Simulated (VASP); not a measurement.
# Al9H in VASP: a series of runs, part 2 of 2

VASP 6.6.1. Earlier steps stand in the parts before.

**4. Single point, PBE**

The input, INCAR:

```
SYSTEM = Al9H
ALGO = Normal
DIPOL = 0.5 0.5 0.309
EDIFF = 1E-6
ENCUT = 520
GGA = PE
IDIPOL = 3
ISIF = 2
ISMEAR = 0
LASPH = .True.
LCHARG = .False.
LDIPOL = .True.
LREAL = .False.
LWAVE = .False.
NBANDS = 25
NELM = 60
PREC = Accurate
SIGMA = 0.1
```

The input, KPOINTS:

```
k-points
0
Gamma
  9 3 1
  0 0 0
```

The input, POSCAR:

```
Al9H
1.0
    2.8543223330      0.0000000000      0.0000000000
   -1.4271611665      9.7033329366      0.0000000000
    0.0000000000      0.0000000000     21.7902708969
Al H
9 1
Direct
    0.5324485604      0.0648971207      0.1835681630
    0.6709687938      0.3419375876      0.2292758741
    0.2986728405      0.5973456810      0.2384174163
    0.9263768872      0.8527537744      0.2475589585
    0.0639738222      0.1277383808      0.2937147080
    0.1995905480      0.4042696935      0.3452583266
    0.8288544886      0.6597110299      0.3524478004
    0.4526361687      0.9111292155      0.3607640453
    0.5925232094      0.1814597089      0.4034034702
    1.4675232094      1.0564597089      0.4350689783
```

Potentials or basis: VASP PAW PBE potentials, release 64 (Al, H).

Run with:

```console
cat potpaw_PBE.64/Al/POTCAR potpaw_PBE.64/H/POTCAR > POTCAR
mpirun -np 1 vasp_std > vasp.out
```

OUTCAR:

```text
SYSTEM = Al9H
   EDIFF = 1E-6
   ENCUT = 520
   GGA = PE
   ISIF = 2
   ISMEAR = 0
   LASPH = .True.
   LREAL = .False.
   NELM = 60
   PREC = Accurate

 ion  position               nearest neighbor table
   1  0.532  0.065  0.184-   5 2.86   5 2.86   2 2.87   4 2.87   4 2.87
   2  0.671  0.342  0.229-   1 2.87   3 2.87   3 2.87   5 2.89   5 2.89   6 2.96   6 2.97
   3  0.299  0.597  0.238-   4 2.87   4 2.87   2 2.87   2 2.87   7 2.93   7 2.93   6 2.99
   4  0.926  0.853  0.248-   5 2.85   3 2.87   3 2.87   1 2.87   1 2.87   8 2.90   8 2.91   7 2.96

   5  0.064  0.128  0.294-   9 2.83   9 2.83   4 2.85   1 2.86   1 2.86   2 2.89   2 2.89   6 2.91
                             8 2.93   8 2.93
   6  0.200  0.404  0.345-   7 2.86   7 2.87   9 2.88   9 2.89   5 2.91   2 2.96   2 2.97   3 2.99

   7  0.829  0.660  0.352-   8 2.83   8 2.83   6 2.86   6 2.87   3 2.93   3 2.93   4 2.96
   8  0.453  0.911  0.361-   9 2.78   7 2.83   7 2.83   4 2.90   4 2.91   5 2.93   5 2.93
   9  0.593  0.181  0.403-  10 1.41   8 2.78   5 2.83   5 2.83   6 2.88   6 2.89
  10  0.468  0.056  0.435-   9 1.41

  LATTYP: Found a base centered orthorhombic cell.
 ALAT       =     2.8543223330
[... 613 lines left out ...]

------------------------ aborting loop because EDIFF is reached ----------------------------------------

 vacuum level on the upper side and lower side of the slab       (xc-potential included)        -0.148         0.008

  FORCE on cell =-STRESS in cart. coord.  units (eV):
  Direction    XX          YY          ZZ          XY          YZ          ZX
  --------------------------------------------------------------------------------------
  -------------------------------------------------------------------------------------
  Total       -5.9654399     -0.8701588      0.8352102      1.6740283     -2.3042558     -0.3034122
  in kB      -15.8367654     -2.3100562      2.2172761      4.4441306     -6.1172284     -0.8054843
  external PRESSURE =      -5.3098485 kB  Pullay stress =       0.0000000 kB

 VOLUME and BASIS-vectors are now :
 -----------------------------------------------------------------------------
  energy-cutoff  :      520.00
  volume of cell :      603.51
      direct lattice vectors                 reciprocal lattice vectors
     2.854322333  0.000000000  0.000000000     0.350345856  0.051528686  0.000000000
    -1.427161166  9.703332937  0.000000000     0.000000000  0.103057373  0.000000000
     0.000000000  0.000000000 21.790270897     0.000000000  0.000000000  0.045892041

 POSITION                                       TOTAL-FORCE (eV/Angst)
 -----------------------------------------------------------------------------------
      1.42716      0.62972      4.00000         0.007601      0.061051      0.124256
      1.42716      3.31793      4.99598         0.042112      0.098677      0.081505
     -0.00000      5.79624      5.19518        -0.009746      0.088218      0.018646
      1.42716      8.27455      5.39438        -0.006298     -0.210678     -0.327314
      0.00030      1.23949      6.40012        -0.037732     -0.131135      0.243930
     -0.00726      3.92276      7.52327         0.015701      0.100382      0.185634
      1.42430      6.40140      7.67993         0.001498     -0.079229     -0.047609
     -0.00836      8.84099      7.86115        -0.046323     -0.135725     -0.034835
      1.43228      1.76076      8.79027         0.432029      3.737847     -2.341173
      1.25388      0.54785      9.48027        -0.398841     -3.529407      2.096959
 -----------------------------------------------------------------------------------
    total drift:                                0.000047      0.000024     -0.000031

  FREE ENERGIE OF THE ION-ELECTRON SYSTEM (eV)
  ---------------------------------------------------
  free  energy   TOTEN  =       -33.3462172223 eV

  energy  without entropy=      -33.3260352975  energy(sigma->0) =      -33.33612626

 vacuum level on the upper side and lower side of the slab         2.922         3.079
```

stdout:

```text
POSCAR found type information on POSCAR AlH
 POSCAR found :  2 types and      10 ions
 scaLAPACK will be used
 LDA part: xc-table for (Slater+PW92), standard interpolation
 -----------------------------------------------------------------------------
|                                                                             |
|           W    W    AA    RRRRR   N    N  II  N    N   GGGG   !!!           |
|           W    W   A  A   R    R  NN   N  II  NN   N  G    G  !!!           |
|           W    W  A    A  R    R  N N  N  II  N N  N  G       !!!           |
|           W WW W  AAAAAA  RRRRR   N  N N  II  N  N N  G  GGG   !            |
|           WW  WW  A    A  R   R   N   NN  II  N   NN  G    G                |
|           W    W  A    A  R    R  N    N  II  N    N   GGGG   !!!           |
|                                                                             |
|     Your reciprocal lattice and k-lattice belong to different lattice       |
|     classes:                                                                |
|                                                                             |
|        The reciprocal lattice is base centered orthorhombic,                |
|        whereas your k-lattice is simple monoclinic.                         |
|                                                                             |
|     Results are often still useful ...                                      |
|                                                                             |
 -----------------------------------------------------------------------------

 POSCAR, INCAR and KPOINTS ok, starting setup
 FFT: planning ... GRIDC
 FFT: planning ... GRID_SOFT
 FFT: planning ... GRID
 WAVECAR not read
 entering main loop
```

Run time: 5.3 min. Hardware: 1 thread of AMD EPYC 9R45 (Zen 5), shared host; peak memory 0.67 GiB.

What came out:

* Free energy: -33.3462 eV
* Largest force: 4.432 eV/Å
* Band gap on the k mesh: zero (bands 14 and 15 overlap by 0.60 eV)

Forces on the atoms (eV/Å):
```
Al   0.008  0.061  0.124
Al   0.042  0.099  0.082
Al  -0.010  0.088  0.019
Al  -0.006 -0.211 -0.327
Al  -0.038 -0.131  0.244
Al   0.016  0.100  0.186
Al   0.001 -0.079 -0.048
Al  -0.046 -0.136 -0.035
Al   0.432  3.738 -2.341
H   -0.399 -3.529  2.097
```

**5. Overview**

| cell | gap on the mesh (eV) | largest force (eV/Å) |
| --- | --- | --- |
| as given, atomic positions A | none | 0.77 |
| as given, atomic positions B | none | 0.26 |
| as given, atomic positions C | none | 4.43 |

Alike in all rows: task single point; level PBE; potentials or basis VASP PAW PBE potentials, release 64 (Al, H); no spin polarisation; k mesh 9 × 3 × 1; cutoff (eV) 520; smearing gaussian 0.1 eV.

Absolute energies hang on the potentials; compare differences alone.
